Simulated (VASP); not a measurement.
Runs of VASP 6.6.1 on ZrH. The structure is that of space group Pm-3m (No. 221), or close to it. The cells are those of the table. The cell was generated, and may not be a known phase.

```csv
task,cell,k mesh,gap on the mesh (eV),pressure (GPa)
single point,"a = 2.944 Å, 2 atoms",6 × 6 × 6,none,-0.1
single point,"a = 3.028 Å, 2 atoms",6 × 6 × 6,none,(a)
single point,"a = 2.919 Å, 2 atoms",18 × 18 × 18,none,0.0
relaxation of cell and atoms,"relaxed from a = 3.028 Å, 2 atoms",6 × 6 × 6,none,0.0
```

Alike in all rows: level PBE; potentials or basis VASP PAW PBE potentials, release 64 (Zr_sv, H); no spin polarisation; cutoff (eV) 500; smearing gaussian 0.1 eV.

Estimate the missing entries.

(a) -7.3.

Caveats: an odd number of electrons without spin polarisation forces a metal; a magnetic or distorted state may lie lower; the cell stands under tension (at least some runs).

A k mesh can miss the band edges, and the runs leave out spin-orbit coupling on Zr.

A gap of «none» marks levels without a gap at the run's occupations.

Wall time of the runs with 2 atoms in the input: PBE single point (3 runs), 5.1 to 42 s each; PBE cell relaxation, 22 s. They ran on one MPI rank of Intel Xeon 8481C. Launch command: `mpirun -np 1 vasp_std > vasp.out`. This isn't a like-for-like benchmark. The hosts were shared with other jobs.
